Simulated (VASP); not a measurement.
# Na (P6_3/mmc) in VASP: single point with PBEsol

Aim: the single point of Na with PBEsol.

Program: VASP 6.6.1. These are calculated values, not measurements. Logs are shortened: lines on timing, memory, paths and dates and some standing lists are left out, and cuts for length are marked.

### Step 1. The cell of the first run

Symmetry: P6_3/mmc, No. 194, hexagonal system. Conventional cell: a = 3.767 Å, b = 3.767 Å, c = 6.154 Å, α = 90.00°, β = 90.00°, γ = 120.00°. Na (site symmetry -6m2) has 12 Na at 3.77 Å within 4.9 Å.

This isn't the form of Na at room conditions, which is bcc.

### Step 2. Single point, PBEsol

INCAR reads:

```
PREC = Accurate
ENCUT = 500
EDIFF = 1E-6
ISMEAR = 1
SIGMA = 0.1
LREAL = False
LASPH = True
NELM = 120
ALGO = Normal
ISIF = 2
LWAVE = False
LCHARG = False
GGA = PS
NBANDS = 14
GGA_COMPAT = False
```

KPOINTS reads:

```
regular mesh
0
Gamma
  8 8 4
```

POSCAR reads:

```
Na
1.0
    3.7670000000      0.0000000000      0.0000000000
   -1.8835000000      3.2623176961      0.0000000000
    0.0000000000      0.0000000000      6.1540000000
Na
2
Direct
    0.3333333333      0.6666666667      0.2500000000
    0.6666666667      0.3333333333      0.7500000000
```

Potentials or basis: VASP PAW PBE potentials, release 64 (Na_pv).

Started as:

```console
$ cat potpaw_PBE.64/Na_pv/POTCAR > POTCAR
$ mpirun -np 1 vasp_std > vasp.out
```

OUTCAR:

```text
PREC = Accurate
   ENCUT = 500
   EDIFF = 1E-6
   ISMEAR = 1
   LREAL = False
   LASPH = True
   NELM = 120
   ISIF = 2
   GGA = PS

 ion  position               nearest neighbor table
   1  0.333  0.667  0.250-
   2  0.667  0.333  0.750-

  LATTYP: Found a hexagonal cell.
 ALAT       =     3.7670000000
 C/A-ratio  =     1.6336607380

  Lattice vectors:

 A1 = (   3.7670000000,   0.0000000000,   0.0000000000)
 A2 = (  -1.8835000000,   3.2623176961,   0.0000000000)
 A3 = (   0.0000000000,   0.0000000000,   6.1540000000)

Analysis of symmetry for initial positions (statically):
=====================================================================
 Subroutine PRICEL returns:
 Original cell was already a primitive cell.

 Routine SETGRP: Setting up the symmetry group for a
 hexagonal supercell.

 Subroutine GETGRP returns: Found 24 space group operations
 (whereof 12 operations were pure point group operations)
 out of a pool of 24 trial point group operations.

The static configuration has the point symmetry D_3d.
 The point group associated with its full space group is D_6h.

Analysis of symmetry for dynamics (positions and initial velocities):
=====================================================================
 Subroutine PRICEL returns:
 Original cell was already a primitive cell.

 Routine SETGRP: Setting up the symmetry group for a
 hexagonal supercell.

 Subroutine GETGRP returns: Found 24 space group operations
 (whereof 12 operations were pure point group operations)
 out of a pool of 24 trial point group operations.

The dynamic configuration has the point symmetry D_3d.
 The point group associated with its full space group is D_6h.

 Subroutine INISYM returns: Found 24 space group operations
 (whereof 12 operations are pure point group operations),
 and found     1 'primitive' translations

----------------------------------------------------------------------------------------

                                     Primitive cell

  volume of cell :      75.6274

  direct lattice vectors                    reciprocal lattice vectors
     3.767000000  0.000000000  0.000000000     0.265463233  0.153265269  0.000000000
    -1.883500000  3.262317696  0.000000000     0.000000000  0.306530538  0.000000000
     0.000000000  0.000000000  6.154000000     0.000000000  0.000000000  0.162495938

  length of vectors
     3.767000000  3.767000000  6.154000000     0.306530538  0.306530538  0.162495938

  position of ions in fractional coordinates (direct lattice)
     0.333333333  0.666666667  0.250000000
     0.666666667  0.333333333  0.750000000

  ion indices of the primitive-cell ions
   primitive index   ion index
                 1           1
                 2           2

----------------------------------------------------------------------------------------

 KPOINTS: regular mesh

Automatic generation of k-mesh.
 Grid dimensions read from file:
 generate k-points for:    8    8    4

 Generating k-lattice:

  Cartesian coordinates                     Fractional coordinates (reciprocal lattice)
     0.033182904  0.019158159  0.000000000     0.125000000  0.000000000  0.000000000
     0.000000000  0.038316317  0.000000000     0.000000000  0.125000000  0.000000000
     0.000000000  0.000000000  0.040623984     0.000000000  0.000000000  0.250000000

  Length of vectors
     0.038316317  0.038316317  0.040623984

  Shift w.r.t. Gamma in fractional coordinates (k-lattice)
     0.000000000  0.000000000  0.000000000

 Subroutine IBZKPT returns following result:
 ===========================================

 Found     30 irreducible k-points:

 Following reciprocal coordinates:
            Coordinates               Weight
  0.000000  0.000000  0.000000      1.000000
  0.125000 -0.000000  0.000000      6.000000
  0.250000 -0.000000  0.000000      6.000000
  0.375000 -0.000000  0.000000      6.000000
  0.500000 -0.000000  0.000000      3.000000
  0.125000  0.125000  0.000000      6.000000
[... 16 lines left out ...]
  0.250000 -0.000000  0.500000      6.000000
  0.375000 -0.000000  0.500000      6.000000
 [... further k-points ...]
   k-points           NKPTS =     30   k-points in BZ     NKDIM =     30   number of bands    NBANDS=     14
   number of dos      NEDOS =    301   number of ions     NIONS =      2
   total plane-waves  NPLWV =  37632
   dimension x,y,z NGX =    28 NGY =   28 NGZ =   48
   dimension x,y,z NGXF=    56 NGYF=   56 NGZF=   96
   ions per type =               2
   NGX,Y,Z   is equivalent  to a cutoff of  12.36, 12.36, 12.97 a.u.
   NGXF,Y,Z  is equivalent  to a cutoff of  24.71, 24.71, 25.93 a.u.
 SYSTEM =  unknown system
   PREC   = accura    normal or accurate (medium, high low for compatibility)
   ISTART =      0    job   : 0-new  1-cont  2-samecut
   ICHARG =      2    charge: 1-file 2-atom 10-const
   ISPIN  =      1    spin polarized calculation?
   LNONCOLLINEAR =      F non collinear calculations
   LSORBIT =      F    spin-orbit coupling
   LASPH  =      T    aspherical Exc in radial PAW
   ENCUT  =  500.0 eV  36.75 Ry    6.06 a.u.   6.87  6.87 11.22*2*pi/ulx,y,z
   NELM   =    120;   NELMIN=  2; NELMDL= -5     # of ELM steps
   EDIFF  = 0.1E-05   stopping-criterion for ELM
   LREAL  =      F    real-space projection
   EDIFFG = 0.1E-04   stopping-criterion for IOM
   NSW    =      0    number of steps for IOM
   IBRION =     -1    ionic relax: 0-MD 1-quasi-New 2-CG
   NFREE  =      0    steps in history (QN), initial steepest desc. (CG)
   ISIF   =      2    stress and relaxation
   ISYM   =      2    0-nonsym 1-usesym 2-fastsym
   POTIM  = 0.5000    time-step for ionic-motion
   TEBEG  =    0.0;   TEEND  =   0.0 temperature during run
   PSTRESS=    0.0 pullay stress
   NELECT =      14.0000    total number of electrons
   NUPDOWN=      -1.0000    fix difference up-down
   EMIN   =  10.00;   EMAX   =-10.00  energy-range for DOS
   EFERMI =   0.00;   METHOD = LEGACY
   ISMEAR =     1;   SIGMA  =   0.10  broadening in eV -4-tet -1-fermi 0-gaus
   EFERMI_NEDOS =   21; number of points for ismear=-14 and -15
   IALGO  =     38    algorithm
   IMIX   =      4    mixing-type and parameters
     AMIX     =   0.40;   BMIX     =  1.00
     AMIX_MAG =   1.60;   BMIX_MAG =  1.00
  volume/ion in A,a.u.               =      37.81       255.18
  Fermi-wavevector in a.u.,A,eV,Ry     =   0.933020  1.763153 11.844235  0.870527
  Thomas-Fermi vector in A             =   2.059678
   LORBIT       =      0    0 simple, 1 ext, 2 COOP (PROOUT), +10 PAW based schemes
   GGA     = PS    functional components
   LHFCALC =     F    Hartree Fock is set to
   AEXX    =    0.0000 exact exchange contribution
   IVDW    =     0    specifies the selected vdW correction
   LEPSILON=     F    determine dielectric tensor
   LRPA    =     F    only Hartree local field effects (RPA)
 non-spin polarized calculation
 Methfessel and Paxton  Order N= 1 SIGMA  =   0.10
  energy-cutoff  :      500.00
  volume of cell :       75.63
 maximum number of plane-waves:      1935
 NGX is ok and might be reduce to    28

 number of electron      14.0000011 magnetization

 Free energy of the ion-electron system (eV)
  ---------------------------------------------------
  ext. energy  EPLUGINS =         0.00000000
  ---------------------------------------------------
  free energy    TOTEN  =        -2.79609633 eV

  energy without entropy =       -2.79326772  energy(sigma->0) =       -2.79515346

 E-fermi :   0.1281     XC(G=0):  -6.4487

 val. band max:        0.0059437640   @ k =   0.3750  -0.0000   0.5000
 cond. band min:       0.1394936365   @ k =   0.2500  -0.0000   0.2500
 fundamental gap:      0.1335498725
 Fermi energy:         0.1281053768

 k-point     1 :       0.0000    0.0000    0.0000
  band No.  band energies     occupation
      1     -24.5800      2.00000
      2     -24.5519      2.00000
      3     -24.5519      2.00000
      4     -24.5473      2.00000
      5     -24.5473      2.00000
      6     -24.5471      2.00000
      7      -2.9874      2.00000
      8       0.7910     -0.00000
      9       1.1959     -0.00000
     10      10.1198      0.00000
     11      10.1198      0.00000
     12      10.4637      0.00000
     13      10.4637      0.00000
     14      10.6102      0.00000

 k-point     2 :       0.1250   -0.0000    0.0000
  band No.  band energies     occupation
      1     -24.5784      2.00000
      2     -24.5556      2.00000
      3     -24.5531      2.00000
      4     -24.5511      2.00000
      5     -24.5480      2.00000
      6     -24.5477      2.00000
      7      -2.7596      2.00000
      8       0.9943     -0.00000
      9       1.4170     -0.00000
     10       7.5189      0.00000
     11       8.9756      0.00000
     12       9.3112      0.00000
     13      10.8813      0.00000
     14      11.3662      0.00000

 k-point     3 :       0.2500   -0.0000    0.0000
  band No.  band energies     occupation
      1     -24.5741      2.00000
      2     -24.5644      2.00000
      3     -24.5600      2.00000
      4     -24.5558      2.00000
      5     -24.5497      2.00000
      6     -24.5496      2.00000
      7      -2.0820      2.00000
      8       1.6055     -0.00000
      9       2.0527     -0.00000
     10       4.8964      0.00000
     11       7.8559      0.00000
     12       8.0401      0.00000
     13       8.2139      0.00000
     14       9.8130      0.00000

 k-point     4 :       0.3750   -0.0000    0.0000
  band No.  band energies     occupation
      1     -24.5734      2.00000
      2     -24.5686      2.00000
      3     -24.5686      2.00000
      4     -24.5584      2.00000
      5     -24.5527      2.00000
      6     -24.5512      2.00000
      7      -0.9717      2.00000
      8       2.3149      0.00000
      9       2.6289      0.00000
     10       3.4016      0.00000
     11       5.9321      0.00000
     12       6.2817      0.00000
     13       7.4781      0.00000
     14       8.6220      0.00000

 k-point     5 :       0.5000   -0.0000    0.0000
  band No.  band energies     occupation
      1     -24.5772      2.00000
      2     -24.5722      2.00000
      3     -24.5655      2.00000
      4     -24.5595      2.00000
      5     -24.5548      2.00000
      6     -24.5520      2.00000
      7       0.4860     -0.00001
      8       0.6030     -0.00000
      9       4.0654      0.00000
     10       4.0740      0.00000
     11       4.5450      0.00000
[... 276 lines left out ...]
 k-point    22 :       0.1250   -0.0000    0.5000
  band No.  band energies     occupation
      1     -24.5643      2.00000
      2     -24.5643      2.00000
      3     -24.5522      2.00000
      4     -24.5522      2.00000
      5     -24.5505      2.00000
      6     -24.5505      2.00000
      7      -1.7472      2.00000
      8      -1.7472      2.00000
      9       5.8770      0.00000
     10       5.8770      0.00000
     11       8.3793      0.00000
     12       8.3793      0.00000
     13       9.8082      0.00000
     14       9.8082      0.00000

 k-point    23 :       0.2500   -0.0000    0.5000
  band No.  band energies     occupation
      1     -24.5685      2.00000
      2     -24.5685      2.00000
      3     -24.5556      2.00000
      4     -24.5556      2.00000
      5     -24.5527      2.00000
      6     -24.5527      2.00000
      7      -1.0824      2.00000
      8      -1.0824      2.00000
      9       5.5948      0.00000
     10       5.5948      0.00000
     11       6.6367      0.00000
     12       6.6367      0.00000
     13       8.8877      0.00000
     14       8.8877      0.00000

 k-point    24 :       0.3750   -0.0000    0.5000
  band No.  band energies     occupation
      1     -24.5756      2.00000
      2     -24.5756      2.00000
      3     -24.5561      2.00000
      4     -24.5561      2.00000
      5     -24.5548      2.00000
      6     -24.5548      2.00000
      7       0.0059      2.07091
      8       0.0059      2.07091
      9       3.4363      0.00000
     10       3.4363      0.00000
     11       7.3543      0.00000
     12       7.3543      0.00000
     13       8.3230      0.00000
     14       8.3230      0.00000

 [... further k-points ...]

------------------------ aborting loop because EDIFF is reached ----------------------------------------

  FORCE on cell =-STRESS in cart. coord.  units (eV):
  Direction    XX          YY          ZZ          XY          YZ          ZX
  --------------------------------------------------------------------------------------
  -------------------------------------------------------------------------------------
  Total       -0.1334936     -0.1334936     -0.1192333      0.0000000     -0.0000000      0.0000000
  in kB       -2.8280803     -2.8280803     -2.5259744      0.0000000     -0.0000000      0.0000000
  external PRESSURE =      -2.7273783 kB  Pullay stress =       0.0000000 kB

 VOLUME and BASIS-vectors are now :
 -----------------------------------------------------------------------------
  energy-cutoff  :      500.00
  volume of cell :       75.63
      direct lattice vectors                 reciprocal lattice vectors
     3.767000000  0.000000000  0.000000000     0.265463233  0.153265269  0.000000000
    -1.883500000  3.262317696  0.000000000     0.000000000  0.306530538  0.000000000
     0.000000000  0.000000000  6.154000000     0.000000000  0.000000000  0.162495938

 POSITION                                       TOTAL-FORCE (eV/Angst)
 -----------------------------------------------------------------------------------
     -0.00000      2.17488      1.53850         0.000000      0.000000      0.000000
      1.88350      1.08744      4.61550        -0.000000     -0.000000      0.000000
 -----------------------------------------------------------------------------------
    total drift:                                0.000000     -0.000000      0.000000

  FREE ENERGIE OF THE ION-ELECTRON SYSTEM (eV)
  ---------------------------------------------------
  free  energy   TOTEN  =        -2.7960963288 eV

  energy  without entropy=       -2.7932677236  energy(sigma->0) =       -2.79515346
```

It took 14 s on 1 thread of Intel Xeon 8481C, shared host; peak memory 0.18 GiB.

What came out:

- Free energy: -2.7961 eV
- Pressure: -0.3 GPa
- Band gap on the k mesh: zero (bands 7 and 8 overlap by 3.86 eV)

Caveat: the PAW data sets were made with another functional, which shifts forces and pressure a little.

The gap in the log of VASP goes by the Fermi energy; the results here count the filled bands.